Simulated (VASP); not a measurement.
# BaTiO3 (P2_1) in VASP: notebook

Aim: see how the results for BaTiO3 move with the level of theory and the settings. Levels: PBE+U, PBE. Tasks: single point.

Everything below comes from runs of VASP 6.6.1. Logs are shortened: lines on timing, memory, paths and dates and some standing lists are left out, and cuts for length are marked.

### Step 1. The cell of the first run

The typed cell holds 10 atoms: a = 4.020 Å, b = 4.019 Å, c = 8.266 Å, α = 90.00°, β = 90.00°, γ = 89.89°.

### Step 2. Single point, PBE+U

Contents of INCAR:

```
  PREC = Accurate
  ENCUT = 520
  EDIFF = 1E-7
  ISMEAR = -1
  SIGMA = 0.05
  LREAL = False
  LASPH = True
  NELM = 150
  ALGO = Normal
  ISIF = 2
  LWAVE = False
  LCHARG = False
  LMAXMIX = 4
  LDAU = True
  LDAUTYPE = 2
  LDAUL = -1 2 -1
  LDAUU = 0 1 0
  LDAUJ = 0 0 0
  LDAUPRINT = 1
  GGA = PE
  NBANDS = 51
  KPAR = 2
```

Contents of KPOINTS:

```
regular mesh
0
Gamma
  7 7 4
```

Contents of POSCAR:

```
BaTiO3
1.0
    4.0196671431      0.0040091417     -0.0000007362
    0.0040091417      4.0188842439     -0.0000023370
   -0.0000014724     -0.0000046739      8.2664108013
Ba Ti O
2 2 6
Direct
    0.4967572660      0.4967989180      0.2570044457
    0.5032471803      0.5032118335      0.7570016675
   -0.0144554326      0.9856987204      0.0151678742
    1.0144463033      1.0143054667      0.5151698179
    0.5123350443      1.0075263029      0.9951777556
    0.4876589465      0.9924741828      0.4951784411
    1.0076267821      0.5121884557      0.9951570509
    0.9923802046      0.4877951097      0.4951574259
    0.9995327974     -0.0004645237      0.2374922367
    0.0004709079      0.0004655440      0.7374932746
```

Potentials or basis: VASP PAW PBE potentials, release 64 (Ba_sv, Ti_sv, O).

Started as:

```bash
> cat potpaw_PBE.64/Ba_sv/POTCAR potpaw_PBE.64/Ti_sv/POTCAR potpaw_PBE.64/O/POTCAR > POTCAR
> mpirun -np 2 vasp_std > vasp.out
```

OUTCAR:

```text
PREC = Accurate
   ENCUT = 520
   EDIFF = 1E-7
   ISMEAR = -1
   LREAL = False
   LASPH = True
   NELM = 150
   ISIF = 2
   GGA = PE

 ion  position               nearest neighbor table
   1  0.497  0.497  0.257-   6 2.80   8 2.80   6 2.83   8 2.83   9 2.83   9 2.84   9 2.84   9 2.87
                             7 2.92   5 2.92   5 2.98   7 2.98   3 3.43   3 3.47   3 3.47   4 3.48
   2  0.503  0.503  0.757-   7 2.80   5 2.80   5 2.83   7 2.83  10 2.83  10 2.84  10 2.84  10 2.87
                             6 2.92   8 2.92   6 2.98   8 2.98   4 3.43   4 3.47   4 3.47   3 3.48
   3  0.986  0.986  0.015-   9 1.84   5 1.91   7 1.91   7 2.12   5 2.13  10 2.30   1 3.43   1 3.47
                             1 3.47   2 3.48   1 3.53   2 3.55   2 3.55   2 3.64
   4  0.014  0.014  0.515-  10 1.84   6 1.91   8 1.91   8 2.12   6 2.13   9 2.30   2 3.43   2 3.47
                             2 3.47   1 3.48   2 3.53   1 3.55   1 3.55   1 3.64
   5  0.512  0.008  0.995-   3 1.91   3 2.13   2 2.80   2 2.83   1 2.92   1 2.98
   6  0.488  0.992  0.495-   4 1.91   4 2.13   1 2.80   1 2.83   2 2.92   2 2.98
   7  0.008  0.512  0.995-   3 1.91   3 2.12   2 2.80   2 2.83   1 2.92   1 2.98
   8  0.992  0.488  0.495-   4 1.91   4 2.12   1 2.80   1 2.83   2 2.92   2 2.98
   9  1.000  1.000  0.237-   3 1.84   4 2.30   1 2.83   1 2.84   1 2.84   1 2.87
  10  0.000  0.000  0.737-   4 1.84   3 2.30   2 2.83   2 2.84   2 2.84   2 2.87

  LATTYP: Found a simple monoclinic cell.
 ALAT       =     4.0188862436
 B/A-ratio  =     2.0568909644
 C/A-ratio  =     1.0001948049
 COS(beta)  =    -0.0019949553

  Lattice vectors:

 A1 = (   0.0040091417,   4.0188842439,  -0.0000023370)
 A2 = (   0.0000014724,   0.0000046739,  -8.2664108013)
 A3 = (  -4.0196671431,  -0.0040091417,   0.0000007362)

Analysis of symmetry for initial positions (statically):
=====================================================================
 Subroutine PRICEL returns:
 Original cell was already a primitive cell.

 Routine SETGRP: Setting up the symmetry group for a
 simple monoclinic supercell.

 Subroutine GETGRP returns: Found  1 space group operations
 (whereof  1 operations were pure point group operations)
 out of a pool of  4 trial point group operations.

The static configuration has the point symmetry C_1 .

Analysis of symmetry for dynamics (positions and initial velocities):
=====================================================================
 Subroutine PRICEL returns:
 Original cell was already a primitive cell.

 Routine SETGRP: Setting up the symmetry group for a
 simple monoclinic supercell.

 Subroutine GETGRP returns: Found  1 space group operations
 (whereof  1 operations were pure point group operations)
 out of a pool of  4 trial point group operations.

The dynamic configuration has the point symmetry C_1 .

 Subroutine INISYM returns: Found  1 space group operations
 (whereof  1 operations are pure point group operations),
 and found     1 'primitive' translations

----------------------------------------------------------------------------------------

                                     Primitive cell

  volume of cell :     133.5402

  direct lattice vectors                    reciprocal lattice vectors
     4.019667143  0.004009142 -0.000000736     0.248777065 -0.000248174  0.000000044
     0.004009142  4.018884244 -0.000002337    -0.000248174  0.248825528  0.000000141
    -0.000001472 -0.000004674  8.266410801     0.000000022  0.000000070  0.120971486

[... 150 lines left out ...]
  0.0005 -0.0008  0.0025  0.1308  0.0074
  0.0000 -0.0073 -0.0000  0.0074  0.2434

spin component  2

  0.1230  0.0005  0.0042  0.0005  0.0000
  0.0005  0.1307  0.0024 -0.0008 -0.0073
  0.0042  0.0024  0.2560  0.0025 -0.0000
  0.0005 -0.0008  0.0025  0.1308  0.0074
  0.0000 -0.0073 -0.0000  0.0074  0.2434

 occupancies and eigenvectors

  o =  0.1229  v =  0.9961 -0.0588 -0.0291 -0.0582 -0.0000  0.0000  0.0000  0.0000  0.0000  0.0000      0.0000  0.0000  0.0000  0.0000  0.0000  0.0000  0.0000  0.0000  0.0000  0.0000
  o =  0.1229  v =  0.0000  0.0000  0.0000  0.0000  0.0000  0.9961 -0.0588 -0.0291 -0.0582 -0.0000      0.0000  0.0000  0.0000  0.0000  0.0000  0.0000  0.0000  0.0000  0.0000  0.0000
  o =  0.1298  v =  0.0818  0.7206 -0.0299  0.6879  0.0016  0.0000  0.0000  0.0000  0.0000  0.0000      0.0000  0.0000  0.0000  0.0000  0.0000  0.0000  0.0000  0.0000  0.0000  0.0000
  o =  0.1298  v =  0.0000  0.0000  0.0000  0.0000  0.0000  0.0818  0.7206 -0.0299  0.6879  0.0016      0.0000  0.0000  0.0000  0.0000  0.0000  0.0000  0.0000  0.0000  0.0000  0.0000
  o =  0.1306  v = -0.0015  0.6876  0.0009 -0.7203  0.0913  0.0000  0.0000  0.0000  0.0000  0.0000      0.0000  0.0000  0.0000  0.0000  0.0000  0.0000  0.0000  0.0000  0.0000  0.0000
  o =  0.1306  v =  0.0000  0.0000  0.0000  0.0000  0.0000 -0.0015  0.6876  0.0009 -0.7203  0.0913      0.0000  0.0000  0.0000  0.0000  0.0000  0.0000  0.0000  0.0000  0.0000  0.0000
  o =  0.2444  v = -0.0001  0.0642 -0.0032 -0.0650 -0.9958  0.0000  0.0000  0.0000  0.0000  0.0000      0.0000  0.0000  0.0000  0.0000  0.0000  0.0000  0.0000  0.0000  0.0000  0.0000
  o =  0.2444  v =  0.0000  0.0000  0.0000  0.0000  0.0000 -0.0001  0.0642 -0.0032 -0.0650 -0.9958      0.0000  0.0000  0.0000  0.0000  0.0000  0.0000  0.0000  0.0000  0.0000  0.0000
  o =  0.2562  v =  0.0000  0.0000  0.0000  0.0000  0.0000  0.0315  0.0195  0.9991  0.0193 -0.0032      0.0000  0.0000  0.0000  0.0000  0.0000  0.0000  0.0000  0.0000  0.0000  0.0000
  o =  0.2562  v =  0.0315  0.0195  0.9991  0.0193 -0.0032  0.0000  0.0000  0.0000  0.0000  0.0000      0.0000  0.0000  0.0000  0.0000  0.0000  0.0000  0.0000  0.0000  0.0000  0.0000

atom =   4  type =  2  l = 2

 onsite density matrix

spin component  1

  0.1230 -0.0005  0.0042 -0.0005  0.0000
 -0.0005  0.1307 -0.0024 -0.0008  0.0073
  0.0042 -0.0024  0.2560 -0.0024 -0.0000
 -0.0005 -0.0008 -0.0024  0.1308 -0.0074
  0.0000  0.0073 -0.0000 -0.0074  0.2434

spin component  2

  0.1230 -0.0005  0.0042 -0.0005  0.0000
 -0.0005  0.1307 -0.0024 -0.0008  0.0073
  0.0042 -0.0024  0.2560 -0.0024 -0.0000
 -0.0005 -0.0008 -0.0024  0.1308 -0.0074
  0.0000  0.0073 -0.0000 -0.0074  0.2434

 occupancies and eigenvectors

  o =  0.1229  v =  0.9961  0.0587 -0.0291  0.0583 -0.0000  0.0000  0.0000  0.0000  0.0000  0.0000      0.0000  0.0000  0.0000  0.0000  0.0000  0.0000  0.0000  0.0000  0.0000  0.0000
  o =  0.1229  v =  0.0000  0.0000  0.0000  0.0000  0.0000  0.9961  0.0587 -0.0291  0.0583 -0.0000      0.0000  0.0000  0.0000  0.0000  0.0000  0.0000  0.0000  0.0000  0.0000  0.0000
  o =  0.1298  v =  0.0819 -0.7173 -0.0299 -0.6913  0.0012  0.0000  0.0000  0.0000  0.0000  0.0000      0.0000  0.0000  0.0000  0.0000  0.0000  0.0000  0.0000  0.0000  0.0000  0.0000
  o =  0.1298  v =  0.0000  0.0000  0.0000  0.0000  0.0000  0.0819 -0.7173 -0.0299 -0.6913  0.0012      0.0000  0.0000  0.0000  0.0000  0.0000  0.0000  0.0000  0.0000  0.0000  0.0000
  o =  0.1306  v = -0.0012 -0.6911  0.0007  0.7170  0.0914  0.0000  0.0000  0.0000  0.0000  0.0000      0.0000  0.0000  0.0000  0.0000  0.0000  0.0000  0.0000  0.0000  0.0000  0.0000
  o =  0.1306  v =  0.0000  0.0000  0.0000  0.0000  0.0000 -0.0012 -0.6911  0.0007  0.7170  0.0914      0.0000  0.0000  0.0000  0.0000  0.0000  0.0000  0.0000  0.0000  0.0000  0.0000
  o =  0.2444  v = -0.0001 -0.0642 -0.0027  0.0650 -0.9958  0.0000  0.0000  0.0000  0.0000  0.0000      0.0000  0.0000  0.0000  0.0000  0.0000  0.0000  0.0000  0.0000  0.0000  0.0000
  o =  0.2444  v =  0.0000  0.0000  0.0000  0.0000  0.0000 -0.0001 -0.0642 -0.0027  0.0650 -0.9958      0.0000  0.0000  0.0000  0.0000  0.0000  0.0000  0.0000  0.0000  0.0000  0.0000
  o =  0.2562  v =  0.0000  0.0000  0.0000  0.0000  0.0000  0.0315 -0.0194  0.9991 -0.0193 -0.0027      0.0000  0.0000  0.0000  0.0000  0.0000  0.0000  0.0000  0.0000  0.0000  0.0000
  o =  0.2562  v =  0.0315 -0.0194  0.9991 -0.0193 -0.0027  0.0000  0.0000  0.0000  0.0000  0.0000      0.0000  0.0000  0.0000  0.0000  0.0000  0.0000  0.0000  0.0000  0.0000  0.0000

 number of electron      79.9999997 magnetization

 Free energy of the ion-electron system (eV)
  ---------------------------------------------------
  ext. energy  EPLUGINS =         0.00000000
  ---------------------------------------------------
  free energy    TOTEN  =       -78.66257057 eV

  energy without entropy =      -78.66257057  energy(sigma->0) =      -78.66257057

 E-fermi :   4.8058     XC(G=0): -11.0242

 val. band max:        3.5253255932   @ k =   0.4286   0.4286   0.2500
 cond. band min:       5.9101164670   @ k =   0.0000   0.0000   0.0000
 fundamental gap:      2.3847908738
 Fermi energy:         4.8058313956

 k-point     1 :       0.0000    0.0000    0.0000
  band No.  band energies     occupation
      1     -53.1329      2.00000
      2     -53.1323      2.00000
      3     -29.4467      2.00000
      4     -29.4129      2.00000
      5     -29.3432      2.00000
      6     -29.3420      2.00000
[... 1285 lines left out ...]
     50      10.5329      0.00000
     51      10.8779      0.00000

 [... further k-points ...]

------------------------ aborting loop because EDIFF is reached ----------------------------------------

  FORCE on cell =-STRESS in cart. coord.  units (eV):
  Direction    XX          YY          ZZ          XY          YZ          ZX
  --------------------------------------------------------------------------------------
  -------------------------------------------------------------------------------------
  Total        1.6849465      1.6840394      1.8332306     -0.0431291      0.0000894     -0.0001349
  in kB       20.2155028     20.2046203     21.9945727     -0.5174508      0.0010729     -0.0016182
  external PRESSURE =      20.8048986 kB  Pullay stress =       0.0000000 kB

 VOLUME and BASIS-vectors are now :
 -----------------------------------------------------------------------------
  energy-cutoff  :      520.00
  volume of cell :      133.54
      direct lattice vectors                 reciprocal lattice vectors
     4.019667143  0.004009142 -0.000000736     0.248777065 -0.000248174  0.000000044
     0.004009142  4.018884244 -0.000002337    -0.000248174  0.248825528  0.000000141
    -0.000001472 -0.000004674  8.266410801     0.000000022  0.000000070  0.120971486

 POSITION                                       TOTAL-FORCE (eV/Angst)
 -----------------------------------------------------------------------------------
      1.99879      1.99857      2.12450         0.005469      0.005338     -0.036949
      2.02490      2.02436      6.25769        -0.005687     -0.005603     -0.036628
      3.96551      3.96536      0.12538         0.104905      0.103447     -0.196509
      0.05813      0.05755      4.25861        -0.104634     -0.103438     -0.196845
      2.05945      0.03230      8.22655        -0.110254     -0.002579      0.014874
      1.96420      3.99059      4.09335         0.110714      0.002332      0.014924
      0.03271      2.05845      8.22638        -0.002819     -0.109137      0.014951
      3.99099      1.96437      4.09317         0.002521      0.109827      0.015000
      4.02180      4.02102      1.96321         0.000929      0.000958      0.203537
      0.00189      0.00187      6.09642        -0.001143     -0.001146      0.203645
 -----------------------------------------------------------------------------------
    total drift:                                0.000012      0.000005     -0.000612

  FREE ENERGIE OF THE ION-ELECTRON SYSTEM (eV)
  ---------------------------------------------------
  free  energy   TOTEN  =       -78.6625705725 eV

  energy  without entropy=      -78.6625705725  energy(sigma->0) =      -78.66257057
```

It took 3.9 min on 2 MPI ranks of Intel Xeon 6975P-C (Granite Rapids), shared host; peak memory 0.61 GiB.

Results:

- Free energy: -78.6626 eV
- Pressure: 2.1 GPa
- Largest force: 0.246 eV/Å
- Band gap on the k mesh: 2.38 eV

Forces in eV/Å, atoms in the order of the input:
```
Ba   0.005  0.005 -0.037
Ba  -0.006 -0.006 -0.037
Ti   0.105  0.103 -0.197
Ti  -0.105 -0.103 -0.197
O   -0.110 -0.003  0.015
O    0.111  0.002  0.015
O   -0.003 -0.109  0.015
O    0.003  0.110  0.015
O    0.001  0.001  0.204
O   -0.001 -0.001  0.204
```

Stress tensor (GPa, compression positive):
```
 2.02 -0.05  0.00
-0.05  2.02  0.00
 0.00  0.00  2.20
```

Levels at points of the mesh, in eV from the valence-band top:
| k point | band 38 | band 39 | band 40 | band 41 | band 42 | band 43 |
| --- | --- | --- | --- | --- | --- | --- |
| (0.00, 0.00, 0.00) | -0.54 | -0.53 | -0.46 | 2.38 | 2.45 | 2.62 |
| (0.00, 0.00, 0.50) | -0.68 | -0.58 | -0.58 | 2.45 | 2.45 | 3.22 |

Eigenvalues of the final occupation matrices:
```
    site  spin  trace               eigenvalues
site 3 d     1   0.88  0.12 0.13 0.13 0.24 0.26
site 3 d     2   0.88  0.12 0.13 0.13 0.24 0.26
site 4 d     1   0.88  0.12 0.13 0.13 0.24 0.26
site 4 d     2   0.88  0.12 0.13 0.13 0.24 0.26
```

Caveat: spin-orbit coupling is left out, which moves the levels of the heavy elements.

### Step 3. Single point, PBE

Contents of INCAR:

```
ALGO = Normal
EDIFF = 1E-6
ENCUT = 520
GGA = PE
ISIF = 2
ISMEAR = -1
LASPH = T
LCHARG = T
LELF = T
LREAL = F
LVHAR = T
LWAVE = F
NBANDS = 51
NELM = 60
PREC = Accurate
SIGMA = 0.05
```

Contents of KPOINTS:

```
k-points
0
Gamma
  6 6 3
```

Contents of POSCAR:

```
BaTiO3
1.0
    4.0184881302      0.0047765772     -0.0000030062
    0.0047765772      4.0201134468     -0.0000060723
   -0.0000060124     -0.0000121446      8.2786126391
Ba Ti O
2 2 6
Direct
    0.4963576413      0.4962905057      0.2572422714
    0.5036384358      0.5037109817      0.7572415295
   -0.0158740548      0.9838733412      0.0157688367
    1.0158723366      1.0161378282      0.5157667302
    0.5134793917      1.0085857870      0.9949803891
    0.4865246243      0.9914103218      0.4949785078
    1.0083959611      0.5137538584      0.9950227594
    0.9916053810      0.4862421912      0.4950211638
    0.9994384113     -0.0005717421      0.2369891043
    0.0005618717      0.0005669369      0.7369886978
```

Potentials or basis: VASP PAW PBE potentials, release 64 (Ba_sv, Ti_sv, O).

Started as:

```bash
> cat potpaw_PBE.64/Ba_sv/POTCAR potpaw_PBE.64/Ti_sv/POTCAR potpaw_PBE.64/O/POTCAR > POTCAR
> mpirun -np 1 vasp_std > vasp.out
```

OUTCAR:

```text
EDIFF = 1E-6
   ENCUT = 520
   GGA = PE
   ISIF = 2
   ISMEAR = -1
   LASPH = T
   LREAL = F
   NELM = 60
   PREC = Accurate

 ion  position               nearest neighbor table
   1  0.496  0.496  0.257-   6 2.80   8 2.80   8 2.83   6 2.83   9 2.83   9 2.84   9 2.84   9 2.87
                             7 2.93   5 2.93   7 2.99   5 2.99   3 3.42   4 3.47   3 3.47   3 3.47
   2  0.504  0.504  0.757-   5 2.80   7 2.80   7 2.83   5 2.83  10 2.83  10 2.84  10 2.84  10 2.87
                             8 2.93   6 2.93   8 2.99   6 2.99   4 3.42   3 3.47   4 3.47   4 3.47
   3  0.984  0.984  0.016-   9 1.83   7 1.90   5 1.90   5 2.14   7 2.14  10 2.31   1 3.42   2 3.47
                             1 3.47   1 3.47   1 3.54   2 3.56   2 3.56   2 3.65
   4  0.016  0.016  0.516-  10 1.83   8 1.90   6 1.90   6 2.14   8 2.14   9 2.31   2 3.42   1 3.47
                             2 3.47   2 3.47   2 3.54   1 3.56   1 3.56   1 3.65
   5  0.513  0.009  0.995-   3 1.90   3 2.14   2 2.80   2 2.83   1 2.93   1 2.99
   6  0.487  0.991  0.495-   4 1.90   4 2.14   1 2.80   1 2.83   2 2.93   2 2.99
   7  0.008  0.514  0.995-   3 1.90   3 2.14   2 2.80   2 2.83   1 2.93   1 2.99
   8  0.992  0.486  0.495-   4 1.90   4 2.14   1 2.80   1 2.83   2 2.93   2 2.99
   9  0.999  0.999  0.237-   3 1.83   4 2.31   1 2.83   1 2.84   1 2.84   1 2.87
[... 1507 lines left out ...]
 [... further k-points ...]

------------------------ aborting loop because EDIFF is reached ----------------------------------------

  FORCE on cell =-STRESS in cart. coord.  units (eV):
  Direction    XX          YY          ZZ          XY          YZ          ZX
  --------------------------------------------------------------------------------------
  -------------------------------------------------------------------------------------
  Total        1.2973866      1.2982141      1.3502458     -0.0210738      0.0003973      0.0000737
  in kB       15.5425416     15.5524548     16.1757884     -0.2524617      0.0047600      0.0008830
  external PRESSURE =      15.7569283 kB  Pullay stress =       0.0000000 kB

 VOLUME and BASIS-vectors are now :
 -----------------------------------------------------------------------------
  energy-cutoff  :      520.00
  volume of cell :      133.74
      direct lattice vectors                 reciprocal lattice vectors
     4.018488130  0.004776577 -0.000003006     0.248850160 -0.000295676  0.000000180
     0.004776577  4.020113447 -0.000006072    -0.000295676  0.248749550  0.000000365
    -0.000006012 -0.000012145  8.278612639     0.000000090  0.000000182  0.120793186

 POSITION                                       TOTAL-FORCE (eV/Angst)
 -----------------------------------------------------------------------------------
      1.99698      1.99751      2.12960         0.004407      0.004478     -0.034860
      2.02627      2.02737      6.26890        -0.004251     -0.004352     -0.034833
      3.95940      3.95998      0.13054         0.038127      0.039062     -0.071493
      0.06386      0.06495      4.26983        -0.038064     -0.039263     -0.071009
      2.06345      0.03696      8.23706        -0.041233     -0.004928      0.016916
      1.95983      3.98790      4.09773         0.040747      0.005211      0.017078
      0.03619      2.06538      8.23740        -0.004666     -0.041896      0.016901
      3.98707      1.95948      4.09808         0.004853      0.041491      0.017027
      4.02100      4.02259      1.96193        -0.001400     -0.001361      0.072231
      0.00226      0.00227      6.10124         0.001480      0.001558      0.072041
 -----------------------------------------------------------------------------------
    total drift:                               -0.000363     -0.000373     -0.001751

  FREE ENERGIE OF THE ION-ELECTRON SYSTEM (eV)
  ---------------------------------------------------
  free  energy   TOTEN  =       -80.0952332311 eV

  energy  without entropy=      -80.0952332311  energy(sigma->0) =      -80.09523323
```

Wall time 5.1 min (1 thread of Intel Xeon Platinum 8488C (Sapphire Rapids), shared host); peak memory 0.44 GiB.

Results:

```yaml
Free_energy: -80.0952 eV
Pressure: 1.6 GPa
Largest_force: 0.090 eV/Å
Band_gap_on_the_k_mesh: 2.28 eV
```

Forces on the atoms (eV/Å):
```
Ba   0.004  0.004 -0.035
Ba  -0.004 -0.004 -0.035
Ti   0.038  0.039 -0.071
Ti  -0.038 -0.039 -0.071
O   -0.041 -0.005  0.017
O    0.041  0.005  0.017
O   -0.005 -0.042  0.017
O    0.005  0.041  0.017
O   -0.001 -0.001  0.072
O    0.001  0.002  0.072
```

Caveat: spin-orbit coupling is left out, which moves the levels of the heavy elements.
